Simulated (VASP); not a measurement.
# Nd4O (Pm-3m) in VASP: notebook

Nd4O is run at these levels: PBE; tasks: vibrations by perturbation theory, elastic constants.

All numbers are computed with VASP 6.6.1; they aren't measurements. Logs are shortened: lines on timing, memory, paths and dates and some standing lists are left out, and cuts for length are marked.

## Step 1: The cell of the first run

Symmetry: Pm-3m, No. 221, cubic system. Conventional cell: a = 5.131 Å, b = 5.131 Å, c = 5.131 Å, α = 90.00°, β = 90.00°, γ = 90.00°. Nd (site symmetry 4/mmm) has 2 O at 2.57 Å within 3.4 Å. Within 4.8 Å of Nd (site symmetry m-3m) lie 12 Nd at 3.63 Å and 8 O at 4.44 Å. Within 3.4 Å of O (site symmetry m-3m) lie 6 Nd at 2.57 Å.

## Step 2: Vibrations by perturbation theory, PBE

Contents of INCAR:

```
SYSTEM = Nd4O
PREC = Accurate ; ENCUT = 600
EDIFF = 1E-8 ; ISMEAR = -1
SIGMA = 0.15 ; LREAL = .False.
LASPH = .True. ; NELM = 200
ALGO = Normal ; ISIF = 2
LWAVE = .False. ; LCHARG = .False.
GGA = PE ; NBANDS = 33
IBRION = 8 ; NSW = 1
GGA_COMPAT = .False. ; LMAXMIX = 6
KPAR = 4
```

Contents of KPOINTS:

```
regular mesh
0
Gamma
  8 8 8
  0 0 0
```

Contents of POSCAR:

```
Nd4O
1.0
    5.1307316366      0.0000000000      0.0000000000
    0.0000000000      5.1307316366      0.0000000000
    0.0000000000      0.0000000000      5.1307316366
Nd O
4 1
Direct
    0.0000000000      0.5000000000      0.5000000000
    0.5000000000      0.0000000000      0.5000000000
    0.5000000000      0.5000000000      0.0000000000
    0.0000000000      0.0000000000      0.0000000000
    0.5000000000      0.5000000000      0.5000000000
```

Potentials or basis: VASP PAW PBE potentials, release 64 (Nd_3, O), 4f in core.

On the command line:

```
$ cat potpaw_PBE.64/Nd_3/POTCAR potpaw_PBE.64/O/POTCAR > POTCAR
$ mpirun -np 4 vasp_std > vasp.out
```

OUTCAR:

```text
SYSTEM = Nd4O
   PREC = Accurate
   ENCUT = 600
   EDIFF = 1E-8
   ISMEAR = -1
   LREAL = .False.
   LASPH = .True.
   NELM = 200
   ISIF = 2
   GGA = PE
   IBRION = 8
   NSW = 1

 ion  position               nearest neighbor table
   1  0.000  0.500  0.500-   5 2.57   5 2.57   4 3.63   2 3.63   3 3.63   4 3.63   2 3.63   4 3.63
                             4 3.63   2 3.63   3 3.63   3 3.63   3 3.63   2 3.63
   2  0.500  0.000  0.500-   5 2.57   5 2.57   4 3.63   1 3.63   3 3.63   4 3.63   1 3.63   3 3.63
                             3 3.63   3 3.63   1 3.63   4 3.63   4 3.63   1 3.63
   3  0.500  0.500  0.000-   5 2.57   5 2.57   4 3.63   1 3.63   1 3.63   2 3.63   2 3.63   2 3.63
                             4 3.63   2 3.63   1 3.63   4 3.63   1 3.63   4 3.63
   4  0.000  0.000  0.000-   1 3.63   2 3.63   3 3.63   1 3.63   2 3.63   1 3.63   3 3.63   1 3.63
                             2 3.63   3 3.63   2 3.63   3 3.63
   5  0.500  0.500  0.500-   1 2.57   2 2.57   3 2.57   3 2.57   2 2.57   1 2.57

  LATTYP: Found a simple cubic cell.
 ALAT       =     5.1307316366

  Lattice vectors:

 A1 = (   5.1307316366,   0.0000000000,   0.0000000000)
 A2 = (   0.0000000000,   5.1307316366,   0.0000000000)
 A3 = (   0.0000000000,   0.0000000000,   5.1307316366)

Analysis of symmetry for initial positions (statically):
=====================================================================
 Subroutine PRICEL returns:
 Original cell was already a primitive cell.

 Routine SETGRP: Setting up the symmetry group for a
 simple cubic supercell.

 Subroutine GETGRP returns: Found 48 space group operations
 (whereof 48 operations were pure point group operations)
 out of a pool of 48 trial point group operations.

The static configuration has the point symmetry O_h .

Analysis of symmetry for dynamics (positions and initial velocities):
[... 1086 lines left out ...]
------------------------ aborting loop because EDIFF is reached ----------------------------------------

 INTERNAL STRAIN TENSOR  FOR ION    5  DIRECTION 1   (eV/Angst):
 -----------------------------------------------------------------------------
    -0.00052  0.00000  0.00000
    -0.00000  0.00093  0.00000
    -0.00000  0.00000  0.00093

 INTERNAL STRAIN TENSOR FOR ION    5 for displacements in x,y,z  (eV/Angst):
          X           Y           Z          XY          YZ          ZX
  --------------------------------------------------------------------------------
  x     0.00000     0.00000     0.00000     0.00000     0.00000     0.00000
  y     0.00000     0.00000     0.00000     0.00000     0.00000     0.00000
  z     0.00000     0.00000     0.00000     0.00000     0.00000     0.00000

 SECOND DERIVATIVES (NOT SYMMETRIZED)
 ------------------------------------
               1X          1Y          1Z          2X          2Y          2Z          3X          3Y          3Z          4X          4Y          4Z          5X          5Y          5Z
  1X    -5.045065   -0.000000    0.000000    1.428788   -0.000000    0.000000    1.428788   -0.000000    0.000000    0.861093    0.000000   -0.000000    1.326396   -0.000000   -0.000000
  1Y     0.000000   -4.258370    0.000000    0.000000    1.432963    0.000000    0.000000    0.594392    0.000000    0.000000    1.547621    0.000000    0.000000    0.683394    0.000000
  1Z     0.000000    0.000000   -4.258370    0.000000    0.000000    0.594392    0.000000    0.000000    1.432963    0.000000    0.000000    1.547621    0.000000    0.000000    0.683394
  2X     1.432963    0.000000    0.000000   -4.258370    0.000000    0.000000    0.594392    0.000000    0.000000    1.547621    0.000000    0.000000    0.683394    0.000000    0.000000
  2Y    -0.000000    1.428788   -0.000000   -0.000000   -5.045065    0.000000   -0.000000    1.428788    0.000000    0.000000    0.861093   -0.000000    0.000000    1.326396   -0.000000
  2Z     0.000000    0.000000    0.594392    0.000000    0.000000   -4.258370    0.000000    0.000000    1.432963    0.000000    0.000000    1.547621    0.000000    0.000000    0.683394
  3X     1.432963    0.000000    0.000000    0.594392    0.000000    0.000000   -4.258370    0.000000    0.000000    1.547621    0.000000    0.000000    0.683394    0.000000    0.000000
  3Y     0.000000    0.594392    0.000000    0.000000    1.432963    0.000000    0.000000   -4.258370    0.000000    0.000000    1.547621    0.000000    0.000000    0.683394    0.000000
  3Z    -0.000000    0.000000    1.428788    0.000000   -0.000000    1.428788   -0.000000   -0.000000   -5.045065    0.000000    0.000000    0.861093   -0.000000    0.000000    1.326396
  4X     0.868435    0.000000   -0.000000    1.540719    0.000000   -0.000000    1.540719   -0.000000    0.000000   -4.932642   -0.000000    0.000000    0.982769   -0.000000   -0.000000
  4Y     0.000000    1.540719   -0.000000    0.000000    0.868435   -0.000000   -0.000000    1.540719   -0.000000   -0.000000   -4.932642    0.000000   -0.000000    0.982769   -0.000000
  4Z    -0.000000   -0.000000    1.540719   -0.000000    0.000000    1.540719   -0.000000   -0.000000    0.868435    0.000000    0.000000   -4.932642   -0.000000   -0.000000    0.982769
  5X     1.314931    0.000000    0.000000    0.668114    0.000000   -0.000000    0.668114    0.000000    0.000000    0.975728    0.000000   -0.000000   -3.626887   -0.000000    0.000000
  5Y     0.000000    0.668114   -0.000000    0.000000    1.314931   -0.000000    0.000000    0.668114    0.000000    0.000000    0.975728   -0.000000   -0.000000   -3.626887    0.000000
  5Z     0.000000   -0.000000    0.668114   -0.000000    0.000000    0.668114   -0.000000    0.000000    1.314931   -0.000000   -0.000000    0.975728    0.000000    0.000000   -3.626887

 Eigenvectors and eigenvalues of the dynamical matrix
 ----------------------------------------------------

   1 f  =    7.557901 THz    47.487693 2PiTHz  252.104444 cm-1    31.256953 meV
             X         Y         Z           dx          dy          dz
      0.000000  2.565366  2.565366    -0.114574    0.024746    0.000000
      2.565366  0.000000  2.565366    -0.049926    0.056788   -0.000000
      2.565366  2.565366  0.000000    -0.049926    0.024746    0.000000
      0.000000  0.000000  0.000000    -0.081315    0.040303    0.000000
      2.565366  2.565366  2.565366     0.882077   -0.437197    0.000000
[... 105 lines left out ...]
  15 f/i=    0.009346 THz     0.058725 2PiTHz    0.311760 cm-1     0.038653 meV
             X         Y         Z           dx          dy          dz
      0.000000  2.565366  2.565366    -0.077661   -0.333141    0.354348
      2.565366  0.000000  2.565366    -0.077430   -0.334132    0.354348
      2.565366  2.565366  0.000000    -0.077430   -0.333141    0.355403
      0.000000  0.000000  0.000000    -0.077595   -0.333848    0.355101
      2.565366  2.565366  2.565366    -0.026006   -0.111889    0.119012

--------------------------------------------------------------------------------------------------------

 ELASTIC MODULI CONTR FROM IONIC RELAXATION (kBar)
 Direction    XX          YY          ZZ          XY          YZ          ZX
 --------------------------------------------------------------------------------
 XX           0.0000      0.0000      0.0000      0.0000      0.0000      0.0000
 YY           0.0000      0.0000      0.0000      0.0000      0.0000      0.0000
 ZZ           0.0000      0.0000      0.0000      0.0000      0.0000      0.0000
 XY           0.0000      0.0000      0.0000      0.0000      0.0000      0.0000
 YZ           0.0000      0.0000      0.0000      0.0000      0.0000      0.0000
 ZX           0.0000      0.0000      0.0000      0.0000      0.0000      0.0000
 --------------------------------------------------------------------------------
```

OSZICAR:

```text
N       E                     dE             d eps       ncg     rms          rms(c)
DAV:   1     0.470670686806E+03    0.47067E+03   -0.26279E+04  2310   0.161E+03
DAV:   2     0.486593673926E+01   -0.46580E+03   -0.45165E+03  2628   0.386E+02
[... 142 lines left out ...]
RMM:  24    -0.371974935737E+00    0.36362E-09   -0.32349E-07  7343   0.158E-04    0.107E-06
RMM:  25    -0.371974936141E+00   -0.40436E-09   -0.18840E-07  7218   0.158E-04    0.469E-07
RMM:  26    -0.371974936271E+00   -0.12923E-09   -0.38452E-07  7257   0.158E-04    0.942E-07
RMM:  27    -0.371974935630E+00    0.64074E-09   -0.17938E-07  7083   0.158E-04    0.433E-07
RMM:  28    -0.371974936099E+00   -0.46872E-09   -0.24791E-07  7131   0.158E-04    0.869E-07
RMM:  29    -0.371974935909E+00    0.18984E-09   -0.99498E-08  6994   0.158E-04    0.445E-07
 Linear response finished
```

stdout:

```text
POSCAR found type information on POSCAR NdO
 POSCAR found :  2 types and       5 ions
 scaLAPACK will be used
 LDA part: xc-table for (Slater+PW92), standard interpolation
 POSCAR, INCAR and KPOINTS ok, starting setup
 FFT: planning ... GRIDC
 FFT: planning ... GRID_SOFT
 FFT: planning ... GRID
 WAVECAR not read
 entering main loop
 Linear response reoptimize wavefunctions to high precision
 Linear response DOF=           4
 Linear response progress:
 first order change of Fermi-energy  -0.37948E-03
 force on displaced ion       1 direction 1 :  -5.045  -0.000   0.000
 Linear response progress:
 first order change of Fermi-energy   0.32055E-03
 force on displaced ion       1 direction 2 :   0.000  -4.258   0.000
 Linear response progress:
 first order change of Fermi-energy  -0.27150E-03
 force on displaced ion       4 direction 1 :  -4.933   0.000  -0.000
 Linear response progress:
 first order change of Fermi-energy  -0.13933E-03
 force on displaced ion       5 direction 1 :  -3.627   0.000  -0.000
 Linear response finished
```

It took 15 min on 4 MPI ranks of Intel Xeon 6975P-C (Granite Rapids), shared host; peak memory 1.3 GiB.

Results:

```
Highest phonon frequency at Γ, LO-TO splitting left out : 252 cm⁻¹
```

Phonon frequencies in cm⁻¹ (negative: imaginary):
```csv
q point,frequencies
"(0.000, 0.000, 0.000)",0 0 0 96 96 96 105 105 105 113 113 113 252 252 252
```

Caveat: spin-orbit coupling is left out, which moves the levels of the heavy elements; the 4f electrons are frozen in the core, so they carry no moment and show no levels; the run has no spin polarisation. Spin polarisation is off, so any magnetic state and its effect on volume and gap are missing.

## Step 3: Elastic constants, PBE

Contents of INCAR:

```
SYSTEM = Nd4O
  PREC = Accurate
  ENCUT = 600
  EDIFF = 1E-8
  ISMEAR = -1
  SIGMA = 0.15
  LREAL = .FALSE.
  LASPH = .TRUE.
  NELM = 200
  ALGO = Normal
  ISIF = 3
  LWAVE = .FALSE.
  LCHARG = .FALSE.
  GGA = PE
  IBRION = 6
  NFREE = 2
  POTIM = 0.015
  NSW = 1
  GGA_COMPAT = .FALSE.
  LMAXMIX = 6
  KPAR = 4
```

Contents of KPOINTS:

```
regular mesh
0
G
  8 8 8
  0 0 0
```

POSCAR is that of step 2.

Potentials or basis: VASP PAW PBE potentials, release 64 (Nd_3, O), 4f in core.

On the command line:

```
$ cat potpaw_PBE.64/Nd_3/POTCAR potpaw_PBE.64/O/POTCAR > POTCAR
$ mpirun -np 4 vasp_std > vasp.out
```

Wall time 23 min (4 MPI ranks of Intel Xeon 6975P-C (Granite Rapids), shared host); peak memory 1.2 GiB.

The run converged. Its results:

```
Elastic constants C11, C12, C44                         : 73, 44, 37 GPa
Voigt bulk modulus                                      : 54 GPa
Highest phonon frequency at Γ, LO-TO splitting left out : 252 cm⁻¹
```

Phonon frequencies in cm⁻¹ (negative: imaginary):
| q point | frequencies |
| --- | --- |
| (0.000, 0.000, 0.000) | 0 0 0 95 95 95 104 104 104 112 112 112 252 252 252 |

Elastic tensor in Voigt notation (GPa, in the Cartesian axes of the cell as first typed):
```
73 44 44  0  0  0
44 73 44  0  0  0
44 44 73  0  0  0
 0  0  0 37  0  0
 0  0  0  0 37  0
 0  0  0  0  0 37
```

Clamped-ion elastic tensor (GPa):
```
73 44 44  0  0  0
44 73 44  0  0  0
44 44 73  0  0  0
 0  0  0 37  0  0
 0  0  0  0 37  0
 0  0  0  0  0 37
```

Caveat: spin-orbit coupling is left out, which moves the levels of the heavy elements; the 4f electrons are frozen in the core, so they carry no moment and show no levels; the run has no spin polarisation.
